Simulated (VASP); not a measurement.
# TlHO4 (F-43m) in VASP: single point with PBEsol

Aim: the single point of TlHO4 with PBEsol.

All numbers are computed with VASP 6.6.1; they aren't measurements. Logs are shortened: lines on timing, memory, paths and dates and some standing lists are left out, and cuts for length are marked.

**1. The cell of the first run**

The structure is cubic, space group F-43m (No. 216). Conventional cell: a = 7.081 Å, b = 7.081 Å, c = 7.081 Å, α = 90.00°, β = 90.00°, γ = 90.00°. Tl (site symmetry -43m) has 12 O at 2.93 Å and 6 H at 3.54 Å within 3.9 Å. H (site symmetry -43m) has 4 O at 1.56 Å within 2.1 Å. Within 2.1 Å of O (site symmetry 3m) lie 1 H at 1.56 Å.

**2. Single point, PBEsol**

Contents of INCAR:

```
SYSTEM = TlHO4
PREC = Accurate
ENCUT = 520
EDIFF = 1E-6
ISMEAR = -1
SIGMA = 0.1
LREAL = .FALSE.
LASPH = .TRUE.
NELM = 100
ALGO = Normal
ISIF = 2
LWAVE = .FALSE.
LCHARG = .FALSE.
GGA = PS
NBANDS = 28
```

Contents of KPOINTS:

```
Automatic mesh
0
G
  8 8 8
  0 0 0
```

Contents of POSCAR:

```
TlHO4
1.0
    0.0000000000      3.5407140000      3.5407140000
    3.5407140000      0.0000000000      3.5407140000
    3.5407140000      3.5407140000      0.0000000000
Tl H O
1 1 4
Direct
    0.5000000000      0.5000000000      0.5000000000
    0.0000000000      0.0000000000      0.0000000000
    0.1270000000      0.1270000000      0.1270000000
    0.6190000000      0.1270000000      0.1270000000
    0.1270000000      0.1270000000      0.6190000000
    0.1270000000      0.6190000000      0.1270000000
```

Potentials or basis: VASP PAW PBE potentials, release 64 (Tl_d, H, O).

Command:

```console
cat potpaw_PBE.64/Tl_d/POTCAR potpaw_PBE.64/H/POTCAR potpaw_PBE.64/O/POTCAR > POTCAR
mpirun -np 1 vasp_std > vasp.out
```

OUTCAR:

```text
SYSTEM = TlHO4
   PREC = Accurate
   ENCUT = 520
   EDIFF = 1E-6
   ISMEAR = -1
   LREAL = .FALSE.
   LASPH = .TRUE.
   NELM = 100
   ISIF = 2
   GGA = PS

 ion  position               nearest neighbor table
   1  0.500  0.500  0.500-   4 2.93   5 2.93   6 2.93   3 2.93   3 2.93   3 2.93   6 2.93   4 2.93
                             6 2.93   5 2.93   4 2.93   5 2.93
   2  0.000  0.000  0.000-
   3  0.127  0.127  0.127-   1 2.93   1 2.93   1 2.93
   4  0.619  0.127  0.127-   1 2.93   1 2.93   1 2.93
   5  0.127  0.127  0.619-   1 2.93   1 2.93   1 2.93
   6  0.127  0.619  0.127-   1 2.93   1 2.93   1 2.93

  LATTYP: Found a face centered cubic cell.
 ALAT       =     7.0814280000

  Lattice vectors:

 A1 = (   0.0000000000,   3.5407140000,   3.5407140000)
 A2 = (   3.5407140000,   0.0000000000,   3.5407140000)
 A3 = (   3.5407140000,   3.5407140000,   0.0000000000)

Analysis of symmetry for initial positions (statically):
=====================================================================
 Subroutine PRICEL returns:
 Original cell was already a primitive cell.

 Routine SETGRP: Setting up the symmetry group for a
 face centered cubic supercell.

 Subroutine GETGRP returns: Found 24 space group operations
 (whereof 24 operations were pure point group operations)
 out of a pool of 48 trial point group operations.

The static configuration has the point symmetry T_d .

Analysis of symmetry for dynamics (positions and initial velocities):
=====================================================================
 Subroutine PRICEL returns:
 Original cell was already a primitive cell.

 Routine SETGRP: Setting up the symmetry group for a
 face centered cubic supercell.

 Subroutine GETGRP returns: Found 24 space group operations
 (whereof 24 operations were pure point group operations)
 out of a pool of 48 trial point group operations.

The dynamic configuration has the point symmetry T_d .

 Subroutine INISYM returns: Found 24 space group operations
 (whereof 24 operations are pure point group operations),
 and found     1 'primitive' translations

----------------------------------------------------------------------------------------

                                     Primitive cell

  volume of cell :      88.7774

  direct lattice vectors                    reciprocal lattice vectors
     0.000000000  3.540714000  3.540714000    -0.141214456  0.141214456  0.141214456
     3.540714000  0.000000000  3.540714000     0.141214456 -0.141214456  0.141214456
     3.540714000  3.540714000  0.000000000     0.141214456  0.141214456 -0.141214456

  length of vectors
     5.007325759  5.007325759  5.007325759     0.244590612  0.244590612  0.244590612

  position of ions in fractional coordinates (direct lattice)
     0.500000000  0.500000000  0.500000000
     0.000000000  0.000000000  0.000000000
     0.127000000  0.127000000  0.127000000
     0.619000000  0.127000000  0.127000000
     0.127000000  0.127000000  0.619000000
     0.127000000  0.619000000  0.127000000

  ion indices of the primitive-cell ions
   primitive index   ion index
                 1           1
                 2           2
                 3           3
                 4           4
                 5           5
                 6           6

----------------------------------------------------------------------------------------

 KPOINTS: Automatic mesh

Automatic generation of k-mesh.
 Grid dimensions read from file:
 generate k-points for:    8    8    8

 Generating k-lattice:

  Cartesian coordinates                     Fractional coordinates (reciprocal lattice)
    -0.017651807  0.017651807  0.017651807     0.125000000  0.000000000  0.000000000
     0.017651807 -0.017651807  0.017651807     0.000000000  0.125000000  0.000000000
     0.017651807  0.017651807 -0.017651807     0.000000000  0.000000000  0.125000000

  Length of vectors
     0.030573826  0.030573826  0.030573826

  Shift w.r.t. Gamma in fractional coordinates (k-lattice)
     0.000000000  0.000000000  0.000000000

 Subroutine IBZKPT returns following result:
 ===========================================

 Found     29 irreducible k-points:

 Following reciprocal coordinates:
            Coordinates               Weight
  0.000000  0.000000  0.000000      1.000000
  0.125000  0.000000  0.000000      8.000000
  0.250000  0.000000  0.000000      8.000000
  0.375000  0.000000  0.000000      8.000000
  0.500000  0.000000  0.000000      4.000000
  0.125000  0.125000  0.000000      6.000000
[... 16 lines left out ...]
  0.500000  0.250000  0.125000     48.000000
 -0.375000  0.250000  0.125000     24.000000
 [... further k-points ...]
   k-points           NKPTS =     29   k-points in BZ     NKDIM =     29   number of bands    NBANDS=     28
   number of dos      NEDOS =    301   number of ions     NIONS =      6
   total plane-waves  NPLWV =  64000
   dimension x,y,z NGX =    40 NGY =   40 NGZ =   40
   dimension x,y,z NGXF=    80 NGYF=   80 NGZF=   80
   ions per type =               1   1   4
   NGX,Y,Z   is equivalent  to a cutoff of  13.28, 13.28, 13.28 a.u.
   NGXF,Y,Z  is equivalent  to a cutoff of  26.56, 26.56, 26.56 a.u.
 SYSTEM =  TlHO4
   PREC   = accura    normal or accurate (medium, high low for compatibility)
   ISTART =      0    job   : 0-new  1-cont  2-samecut
   ICHARG =      2    charge: 1-file 2-atom 10-const
   ISPIN  =      1    spin polarized calculation?
   LNONCOLLINEAR =      F non collinear calculations
   LSORBIT =      F    spin-orbit coupling
   LASPH  =      T    aspherical Exc in radial PAW
   ENCUT  =  520.0 eV  38.22 Ry    6.18 a.u.   9.31  9.31  9.31*2*pi/ulx,y,z
   NELM   =    100;   NELMIN=  2; NELMDL= -5     # of ELM steps
   EDIFF  = 0.1E-05   stopping-criterion for ELM
   LREAL  =      F    real-space projection
   EDIFFG = 0.1E-04   stopping-criterion for IOM
   NSW    =      0    number of steps for IOM
   IBRION =     -1    ionic relax: 0-MD 1-quasi-New 2-CG
   NFREE  =      0    steps in history (QN), initial steepest desc. (CG)
   ISIF   =      2    stress and relaxation
   ISYM   =      2    0-nonsym 1-usesym 2-fastsym
   POTIM  = 0.5000    time-step for ionic-motion
   TEBEG  =    0.0;   TEEND  =   0.0 temperature during run
   PSTRESS=    0.0 pullay stress
   NELECT =      38.0000    total number of electrons
   NUPDOWN=      -1.0000    fix difference up-down
   EMIN   =  10.00;   EMAX   =-10.00  energy-range for DOS
   EFERMI =   0.00;   METHOD = LEGACY
   ISMEAR =    -1;   SIGMA  =   0.10  broadening in eV -4-tet -1-fermi 0-gaus
   EFERMI_NEDOS =   21; number of points for ismear=-14 and -15
   IALGO  =     38    algorithm
   IMIX   =      4    mixing-type and parameters
     AMIX     =   0.40;   BMIX     =  1.00
     AMIX_MAG =   1.60;   BMIX_MAG =  1.00
  volume/ion in A,a.u.               =      14.80        99.85
  Fermi-wavevector in a.u.,A,eV,Ry     =   1.233773  2.331492 20.710724  1.522195
  Thomas-Fermi vector in A             =   2.368490
   LORBIT       =      0    0 simple, 1 ext, 2 COOP (PROOUT), +10 PAW based schemes
   GGA     = PS    functional components
   LHFCALC =     F    Hartree Fock is set to
   AEXX    =    0.0000 exact exchange contribution
   IVDW    =     0    specifies the selected vdW correction
   LEPSILON=     F    determine dielectric tensor
   LRPA    =     F    only Hartree local field effects (RPA)
 non-spin polarized calculation
  energy-cutoff  :      520.00
  volume of cell :       88.78
 maximum number of plane-waves:      2421
 NGX is ok and might be reduce to    40

 number of electron      38.0000001 magnetization

 Free energy of the ion-electron system (eV)
  ---------------------------------------------------
  ext. energy  EPLUGINS =         0.00000000
  ---------------------------------------------------
  free energy    TOTEN  =       -20.43016498 eV

  energy without entropy =      -20.13367258  energy(sigma->0) =      -20.28191878

 E-fermi :  -0.1675     XC(G=0):  -9.2446

 val. band max:       -0.1790420949   @ k =   0.3750   0.2500   0.1250
 cond. band min:      -0.1521550276   @ k =  -0.2500   0.5000   0.2500
 fundamental gap:      0.0268870673
 Fermi energy:        -0.1674759981

 k-point     1 :       0.0000    0.0000    0.0000
  band No.  band energies     occupation
      1     -17.8834      2.00000
      2     -15.7937      2.00000
      3     -15.7937      2.00000
      4     -15.7937      2.00000
      5      -9.5651      2.00000
      6      -9.5651      2.00000
[... 20 lines left out ...]
     27       9.7209      0.00000
     28      13.6548      0.00000

 k-point     2 :       0.1250    0.0000    0.0000
  band No.  band energies     occupation
      1     -17.8355      2.00000
      2     -15.8717      2.00000
      3     -15.7964      2.00000
      4     -15.7964      2.00000
      5      -9.5651      2.00000
      6      -9.5651      2.00000
[... 20 lines left out ...]
     27      10.2197      0.00000
     28      13.3502      0.00000

 k-point     3 :       0.2500    0.0000    0.0000
  band No.  band energies     occupation
      1     -17.7041      2.00000
      2     -16.0751      2.00000
      3     -15.8032      2.00000
      4     -15.8032      2.00000
      5      -9.5583      2.00000
      6      -9.5583      2.00000
[... 20 lines left out ...]
     27      10.6746      0.00000
     28      13.5729      0.00000

 k-point     4 :       0.3750    0.0000    0.0000
  band No.  band energies     occupation
      1     -17.5341      2.00000
      2     -16.3142      2.00000
      3     -15.8099      2.00000
      4     -15.8099      2.00000
      5      -9.5440      2.00000
      6      -9.5440      2.00000
[... 20 lines left out ...]
     27      10.3565      0.00000
     28      13.5521      0.00000

 k-point     5 :       0.5000    0.0000    0.0000
  band No.  band energies     occupation
      1     -17.4421      2.00000
      2     -16.4340      2.00000
      3     -15.8126      2.00000
      4     -15.8126      2.00000
      5      -9.5343      2.00000
      6      -9.5343      2.00000
[... 20 lines left out ...]
     27      10.1460      0.00000
     28      13.5520      0.00000

 k-point     6 :       0.1250    0.1250    0.0000
  band No.  band energies     occupation
      1     -17.8191      2.00000
      2     -15.8969      2.00000
      3     -15.7978      2.00000
      4     -15.7978      2.00000
      5      -9.5675      2.00000
      6      -9.5617      2.00000
[... 463 lines left out ...]
      5      -9.5417      2.00000
      6      -9.5217      2.00000
[... 20 lines left out ...]
     27      10.8297      0.00000
     28      12.5706      0.00000

 k-point    22 :       0.3750    0.2500    0.1250
  band No.  band energies     occupation
      1     -17.5874      2.00000
      2     -16.2357      2.00000
      3     -15.8131      2.00000
      4     -15.8087      2.00000
      5      -9.5572      2.00000
      6      -9.5452      2.00000
[... 20 lines left out ...]
     27      11.0065      0.00000
     28      13.1852      0.00000

 k-point    23 :       0.5000    0.2500    0.1250
  band No.  band energies     occupation
      1     -17.4197      2.00000
      2     -16.4522      2.00000
      3     -15.8228      2.00000
      4     -15.8145      2.00000
      5      -9.5472      2.00000
      6      -9.5312      2.00000
[... 20 lines left out ...]
     27      10.8007      0.00000
     28      13.3464      0.00000

 k-point    24 :      -0.3750    0.2500    0.1250
  band No.  band energies     occupation
      1     -17.3243      2.00000
      2     -16.5674      2.00000
      3     -15.8267      2.00000
      4     -15.8169      2.00000
      5      -9.5406      2.00000
      6      -9.5314      2.00000
[... 20 lines left out ...]
     27      10.6682      0.00000
     28      13.4382      0.00000

 [... further k-points ...]

------------------------ aborting loop because EDIFF is reached ----------------------------------------

  FORCE on cell =-STRESS in cart. coord.  units (eV):
  Direction    XX          YY          ZZ          XY          YZ          ZX
  --------------------------------------------------------------------------------------
  -------------------------------------------------------------------------------------
  Total       -8.7656254     -8.7656254     -8.7656254      0.0000000      0.0000000      0.0000000
  in kB     -158.1943429   -158.1943429   -158.1943429      0.0000000      0.0000000      0.0000000
  external PRESSURE =    -158.1943429 kB  Pullay stress =       0.0000000 kB

 VOLUME and BASIS-vectors are now :
 -----------------------------------------------------------------------------
  energy-cutoff  :      520.00
  volume of cell :       88.78
      direct lattice vectors                 reciprocal lattice vectors
     0.000000000  3.540714000  3.540714000    -0.141214456  0.141214456  0.141214456
     3.540714000  0.000000000  3.540714000     0.141214456 -0.141214456  0.141214456
     3.540714000  3.540714000  0.000000000     0.141214456  0.141214456 -0.141214456

 POSITION                                       TOTAL-FORCE (eV/Angst)
 -----------------------------------------------------------------------------------
      3.54071      3.54071      3.54071        -0.000000      0.000000     -0.000000
      0.00000      0.00000      0.00000        -0.000000      0.000000     -0.000000
      0.89934      0.89934      0.89934        -0.150864     -0.150864     -0.150864
      0.89934      2.64137      2.64137        -0.150864      0.150864      0.150864
      2.64137      2.64137      0.89934         0.150864      0.150864     -0.150864
      2.64137      0.89934      2.64137         0.150864     -0.150864      0.150864
 -----------------------------------------------------------------------------------
    total drift:                                0.000001      0.000001      0.000000

  FREE ENERGIE OF THE ION-ELECTRON SYSTEM (eV)
  ---------------------------------------------------
  free  energy   TOTEN  =       -20.4301649836 eV

  energy  without entropy=      -20.1336725819  energy(sigma->0) =      -20.28191878
```

It took 64 s on 1 thread of Intel Xeon Platinum 8259CL at 2.50GHz (Skylake/Cascade Lake), shared host; peak memory 0.27 GiB.

Results:

* Free energy: -20.4302 eV
* Pressure: -15.8 GPa
* Largest force: 0.261 eV/Å
* Band gap on the k mesh: zero (bands 19 and 20 overlap by 0.37 eV)

Forces in eV/Å, atoms in the order of the input:
```
Tl   0.000  0.000  0.000
H    0.000  0.000  0.000
O   -0.151 -0.151 -0.151
O   -0.151  0.151  0.151
O    0.151  0.151 -0.151
O    0.151 -0.151  0.151
```

Levels at points of the mesh, in eV from the Fermi level:
```csv
k point,band 17,band 18,band 19,band 20,band 21,band 22
"(0.00, 0.00, 0.00)",0.26,0.26,0.26,0.45,0.45,0.45
"(0.50, 0.00, 0.00)",-0.98,-0.98,-0.09,0.27,0.45,0.45
"(0.50, 0.50, 0.00)",-1.12,-0.92,-0.77,0.36,0.41,0.41
```

Caveat: the cell stands under tension; the PAW data sets were made with another functional, which shifts forces and pressure a little; spin-orbit coupling is left out, which moves the levels of the heavy elements.

The gap in the log of VASP goes by the Fermi energy; the results here count the filled bands.